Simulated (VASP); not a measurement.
# Mn (P6/mmm) in VASP: single point with BLYP

Aim: the single point of Mn with BLYP.

Everything below comes from runs of VASP 6.6.1. Logs are shortened: lines on timing, memory, paths and dates and some standing lists are left out, and cuts for length are marked.

## (1) The cell of the first run

The structure is hexagonal, space group P6/mmm (No. 191). Conventional cell: a = 3.839 Å, b = 3.839 Å, c = 2.421 Å, α = 90.00°, β = 90.00°, γ = 120.00°. Within 3.2 Å of Mn (site symmetry 6/mmm) lie 14 Mn at 2.42 to 2.53 Å. Within 2.9 Å of Mn (site symmetry -6m2) lie 11 Mn at 2.22 to 2.53 Å.

This isn't the form of Mn at room conditions, which is a 58-atom cubic cell.

## (2) Single point, BLYP (10.30 Å³/atom)

INCAR reads:

```
SYSTEM = Mn
AGGAC    = 1.0          
AGGAX    = 1.0          
ALDAC    = 0.0          
ALDAX    = 1.0          
ALGO     = Normal         ! electronic algorithm
EDIFF    = 1E-6           ! SCF threshold, eV
ENCUT    = 680            ! plane-wave cutoff, eV
GGA      = B5             ! functional
GGA_COMPAT= .False.      
ISIF     = 2              ! what is computed and relaxed
ISMEAR   = -1             ! smearing method
LASPH    = .True.         ! aspherical terms in the spheres
LCHARG   = .False.        ! write CHGCAR
LREAL    = .False.        ! projectors in reciprocal space
LWAVE    = .False.        ! write WAVECAR
NBANDS   = 30             ! bands
NELM     = 120            ! most SCF steps
PREC     = Accurate       ! precision mode
SIGMA    = 0.1            ! smearing width, eV
```

KPOINTS reads:

```
k-points
0
Gamma
  10 10 14
  0 0 0
```

POSCAR reads:

```
Mn
1.0
    3.8390186017      0.0000000000      0.0000000000
   -1.9195093008      3.3246876346      0.0000000000
    0.0000000000      0.0000000000      2.4206764036
Mn
3
Direct
    1.0000000000      0.0000000000      0.0000000000
    0.3333333333      0.6666666667      0.5000000000
    0.6666666667      0.3333333333      0.5000000000
```

Potentials or basis: VASP PAW PBE potentials, release 64 (Mn_sv).

On the command line:

```
cat potpaw_PBE.64/Mn_sv/POTCAR > POTCAR
mpirun -np 1 vasp_std > vasp.out
```

OUTCAR:

```text
SYSTEM = Mn
   EDIFF = 1E-6
   ENCUT = 680
   GGA = B5
   ISIF = 2
   ISMEAR = -1
   LASPH = .True.
   LREAL = .False.
   NELM = 120
   PREC = Accurate

 ion  position               nearest neighbor table
   1  0.000  0.000  0.000-   2 2.53   3 2.53   2 2.53   3 2.53   2 2.53   2 2.53   3 2.53   3 2.53
                             3 2.53   3 2.53   2 2.53   2 2.53
   2  0.333  0.667  0.500-   3 2.22   3 2.22   3 2.22   1 2.53   1 2.53   1 2.53   1 2.53   1 2.53
                             1 2.53
   3  0.667  0.333  0.500-   2 2.22   2 2.22   2 2.22   1 2.53   1 2.53   1 2.53   1 2.53   1 2.53
                             1 2.53

  LATTYP: Found a hexagonal cell.
 ALAT       =     3.8390186017
 C/A-ratio  =     0.6305456302

  Lattice vectors:

 A1 = (   3.8390186017,   0.0000000000,   0.0000000000)
 A2 = (  -1.9195093008,   3.3246876346,   0.0000000000)
 A3 = (   0.0000000000,   0.0000000000,   2.4206764036)

Analysis of symmetry for initial positions (statically):
=====================================================================
 Subroutine PRICEL returns:
 Original cell was already a primitive cell.

 Routine SETGRP: Setting up the symmetry group for a
 hexagonal supercell.

 Subroutine GETGRP returns: Found 24 space group operations
 (whereof 24 operations were pure point group operations)
 out of a pool of 24 trial point group operations.

The static configuration has the point symmetry D_6h.

Analysis of symmetry for dynamics (positions and initial velocities):
=====================================================================
 Subroutine PRICEL returns:
 Original cell was already a primitive cell.

 Routine SETGRP: Setting up the symmetry group for a
 hexagonal supercell.

 Subroutine GETGRP returns: Found 24 space group operations
 (whereof 24 operations were pure point group operations)
 out of a pool of 24 trial point group operations.

The dynamic configuration has the point symmetry D_6h.

 Subroutine INISYM returns: Found 24 space group operations
 (whereof 24 operations are pure point group operations),
 and found     1 'primitive' translations

----------------------------------------------------------------------------------------

                                     Primitive cell

  volume of cell :      30.8964

  direct lattice vectors                    reciprocal lattice vectors
     3.839018602  0.000000000  0.000000000     0.260483239  0.150390068  0.000000000
    -1.919509301  3.324687635  0.000000000     0.000000000  0.300780136  0.000000000
     0.000000000  0.000000000  2.420676404     0.000000000  0.000000000  0.413107675

  length of vectors
     3.839018602  3.839018602  2.420676404     0.300780136  0.300780136  0.413107675

  position of ions in fractional coordinates (direct lattice)
     0.000000000  0.000000000  0.000000000
     0.333333333  0.666666667  0.500000000
     0.666666667  0.333333333  0.500000000

  ion indices of the primitive-cell ions
   primitive index   ion index
                 1           1
                 2           2
                 3           3

----------------------------------------------------------------------------------------

 KPOINTS: k-points

Automatic generation of k-mesh.
 Grid dimensions read from file:
 generate k-points for:   10   10   14

 Generating k-lattice:

  Cartesian coordinates                     Fractional coordinates (reciprocal lattice)
     0.026048324  0.015039007  0.000000000     0.100000000 -0.000000000  0.000000000
     0.000000000  0.030078014  0.000000000     0.000000000  0.100000000  0.000000000
     0.000000000  0.000000000  0.029507691     0.000000000  0.000000000  0.071428571

  Length of vectors
     0.030078014  0.030078014  0.029507691

  Shift w.r.t. Gamma in fractional coordinates (k-lattice)
     0.000000000  0.000000000  0.000000000

 Subroutine IBZKPT returns following result:
 ===========================================

 Found    112 irreducible k-points:

 Following reciprocal coordinates:
            Coordinates               Weight
  0.000000  0.000000  0.000000      1.000000
  0.100000  0.000000  0.000000      6.000000
  0.200000  0.000000  0.000000      6.000000
  0.300000  0.000000  0.000000      6.000000
  0.400000  0.000000  0.000000      6.000000
  0.500000  0.000000  0.000000      3.000000
[... 16 lines left out ...]
  0.300000  0.100000  0.071429     24.000000
  0.400000  0.100000  0.071429     24.000000
 [... further k-points ...]
   k-points           NKPTS =    112   k-points in BZ     NKDIM =    112   number of bands    NBANDS=     30
   number of dos      NEDOS =    301   number of ions     NIONS =      3
   total plane-waves  NPLWV =  31104
   dimension x,y,z NGX =    36 NGY =   36 NGZ =   24
   dimension x,y,z NGXF=    72 NGYF=   72 NGZF=   48
   ions per type =               3
   NGX,Y,Z   is equivalent  to a cutoff of  15.59, 15.59, 16.48 a.u.
   NGXF,Y,Z  is equivalent  to a cutoff of  31.18, 31.18, 32.97 a.u.
 SYSTEM =  Mn
   PREC   = accura    normal or accurate (medium, high low for compatibility)
   ISTART =      0    job   : 0-new  1-cont  2-samecut
   ICHARG =      2    charge: 1-file 2-atom 10-const
   ISPIN  =      1    spin polarized calculation?
   LNONCOLLINEAR =      F non collinear calculations
   LSORBIT =      F    spin-orbit coupling
   LASPH  =      T    aspherical Exc in radial PAW
   ENCUT  =  680.0 eV  49.98 Ry    7.07 a.u.   8.16  8.16  5.15*2*pi/ulx,y,z
   NELM   =    120;   NELMIN=  2; NELMDL= -5     # of ELM steps
   EDIFF  = 0.1E-05   stopping-criterion for ELM
   LREAL  =      F    real-space projection
   EDIFFG = 0.1E-04   stopping-criterion for IOM
   NSW    =      0    number of steps for IOM
   IBRION =     -1    ionic relax: 0-MD 1-quasi-New 2-CG
   NFREE  =      0    steps in history (QN), initial steepest desc. (CG)
   ISIF   =      2    stress and relaxation
   ISYM   =      2    0-nonsym 1-usesym 2-fastsym
   POTIM  = 0.5000    time-step for ionic-motion
   TEBEG  =    0.0;   TEEND  =   0.0 temperature during run
   PSTRESS=    0.0 pullay stress
   NELECT =      45.0000    total number of electrons
   NUPDOWN=      -1.0000    fix difference up-down
   EMIN   =  10.00;   EMAX   =-10.00  energy-range for DOS
   EFERMI =   0.00;   METHOD = LEGACY
   ISMEAR =    -1;   SIGMA  =   0.10  broadening in eV -4-tet -1-fermi 0-gaus
   EFERMI_NEDOS =   21; number of points for ismear=-14 and -15
   IALGO  =     38    algorithm
   IMIX   =      4    mixing-type and parameters
     AMIX     =   0.40;   BMIX     =  1.00
     AMIX_MAG =   1.60;   BMIX_MAG =  1.00
  volume/ion in A,a.u.               =      10.30        69.50
  Fermi-wavevector in a.u.,A,eV,Ry     =   1.855708  3.506780 46.853753  3.443654
  Thomas-Fermi vector in A             =   2.904750
   LORBIT       =      0    0 simple, 1 ext, 2 COOP (PROOUT), +10 PAW based schemes
   GGA     = B5    functional components
   LHFCALC =     F    Hartree Fock is set to
   AEXX    =    0.0000 exact exchange contribution
   IVDW    =     0    specifies the selected vdW correction
   LEPSILON=     F    determine dielectric tensor
   LRPA    =     F    only Hartree local field effects (RPA)
 non-spin polarized calculation
  energy-cutoff  :      680.00
  volume of cell :       30.90
 maximum number of plane-waves:      1266
 NGX is ok and might be reduce to    36
   NGX = 17   NGY = 17   NGZ = 11

 number of electron      45.0000002 magnetization

 Free energy of the ion-electron system (eV)
  ---------------------------------------------------
  ext. energy  EPLUGINS =         0.00000000
  ---------------------------------------------------
  free energy    TOTEN  =       -23.40495753 eV

  energy without entropy =      -23.29878798  energy(sigma->0) =      -23.35187275

 E-fermi :  15.1373     XC(G=0): -13.7771

 val. band max:       15.1147476962   @ k =   0.2000   0.0000   0.2143
 cond. band min:      15.1488820528   @ k =   0.5000   0.0000   0.2857
 fundamental gap:      0.0341343566
 Fermi energy:        15.1373051462

 k-point     1 :       0.0000    0.0000    0.0000
  band No.  band energies     occupation
      1     -63.8055      2.00000
      2     -63.5022      2.00000
      3     -63.4699      2.00000
      4     -33.0044      2.00000
      5     -33.0044      2.00000
      6     -32.6103      2.00000
[... 22 lines left out ...]
     29      24.4372      0.00000
     30      24.4387      0.00000

 k-point     2 :       0.1000    0.0000    0.0000
  band No.  band energies     occupation
      1     -63.7980      2.00000
      2     -63.5083      2.00000
      3     -63.4715      2.00000
      4     -33.0275      2.00000
      5     -33.0077      2.00000
      6     -32.5814      2.00000
[... 22 lines left out ...]
     29      22.5315      0.00000
     30      22.7822      0.00000

 k-point     3 :       0.2000    0.0000    0.0000
  band No.  band energies     occupation
      1     -63.7766      2.00000
      2     -63.5259      2.00000
      3     -63.4759      2.00000
      4     -33.0779      2.00000
      5     -33.0002      2.00000
      6     -32.5141      2.00000
[... 22 lines left out ...]
     29      20.6301      0.00000
     30      21.2054      0.00000

 k-point     4 :       0.3000    0.0000    0.0000
  band No.  band energies     occupation
      1     -63.7445      2.00000
      2     -63.5532      2.00000
      3     -63.4815      2.00000
      4     -33.1283      2.00000
      5     -32.9595      2.00000
      6     -32.4363      2.00000
[... 22 lines left out ...]
     29      18.9984      0.00000
     30      19.7225      0.00000

 k-point     5 :       0.4000    0.0000    0.0000
  band No.  band energies     occupation
      1     -63.7086      2.00000
      2     -63.5852      2.00000
      3     -63.4861      2.00000
      4     -33.1633      2.00000
      5     -32.8854      2.00000
      6     -32.5014      2.00000
[... 22 lines left out ...]
     29      17.7357      0.00000
     30      18.3552      0.00000
[... 526 lines left out ...]
     29      21.4646      0.00000
     30      21.5207      0.00000

 k-point    22 :       0.2000    0.1000    0.0714
  band No.  band energies     occupation
      1     -63.7524      2.00000
      2     -63.5390      2.00000
      3     -63.4773      2.00000
      4     -33.0950      2.00000
      5     -32.9855      2.00000
      6     -32.4766      2.00000
[... 22 lines left out ...]
     29      19.7868      0.00000
     30      20.2215      0.00000

 k-point    23 :       0.3000    0.1000    0.0714
  band No.  band energies     occupation
      1     -63.7180      2.00000
      2     -63.5687      2.00000
      3     -63.4827      2.00000
      4     -33.1313      2.00000
      5     -32.9296      2.00000
      6     -32.4684      2.00000
[... 22 lines left out ...]
     29      18.3508      0.00000
     30      19.0026      0.00000

 k-point    24 :       0.4000    0.1000    0.0714
  band No.  band energies     occupation
      1     -63.6862      2.00000
      2     -63.5976      2.00000
      3     -63.4860      2.00000
      4     -33.1520      2.00000
      5     -32.8545      2.00000
      6     -32.5832      2.00000
[... 22 lines left out ...]
     29      17.3755      0.00000
     30      17.9628      0.00000

 [... further k-points ...]
[... 5 lines left out ...]
  --------------------------------------------------------------------------------------
  -------------------------------------------------------------------------------------
  Total        4.6655213      4.6655213      4.2503320      0.0000000     -0.0000000      0.0000000
  in kB      241.9373721    241.9373721    220.4071280      0.0000000     -0.0000000      0.0000000
  external PRESSURE =     234.7606241 kB  Pullay stress =       0.0000000 kB

 VOLUME and BASIS-vectors are now :
 -----------------------------------------------------------------------------
  energy-cutoff  :      680.00
  volume of cell :       30.90
      direct lattice vectors                 reciprocal lattice vectors
     3.839018602  0.000000000  0.000000000     0.260483239  0.150390068  0.000000000
    -1.919509301  3.324687635  0.000000000     0.000000000  0.300780136  0.000000000
     0.000000000  0.000000000  2.420676404     0.000000000  0.000000000  0.413107675

 POSITION                                       TOTAL-FORCE (eV/Angst)
 -----------------------------------------------------------------------------------
      0.00000      0.00000      0.00000         0.000000      0.000000     -0.000000
     -0.00000      2.21646      1.21034        -0.000000     -0.000000      0.000000
      1.91951      1.10823      1.21034        -0.000000      0.000000     -0.000000
 -----------------------------------------------------------------------------------
    total drift:                                0.000000      0.000000     -0.000000

  FREE ENERGIE OF THE ION-ELECTRON SYSTEM (eV)
  ---------------------------------------------------
  free  energy   TOTEN  =       -23.4049575252 eV

  energy  without entropy=      -23.2987879813  energy(sigma->0) =      -23.35187275
```

It took 82 s on 1 thread of Intel Xeon 6975P-C (Granite Rapids), shared host; peak memory 0.25 GiB.

What came out:

```
Free energy            : -23.4050 eV
Pressure               : 23.5 GPa
Band gap on the k mesh : zero (an odd number of electrons rules out a gap without spin polarisation)
```

Caveat: the cell stands under pressure; the PAW data sets were made with another functional, which shifts forces and pressure a little; the run has no spin polarisation. Spin polarisation is off, so any magnetic state and its effect on volume and gap are missing.

The gap in the log of VASP goes by the Fermi energy; the results here count the filled bands.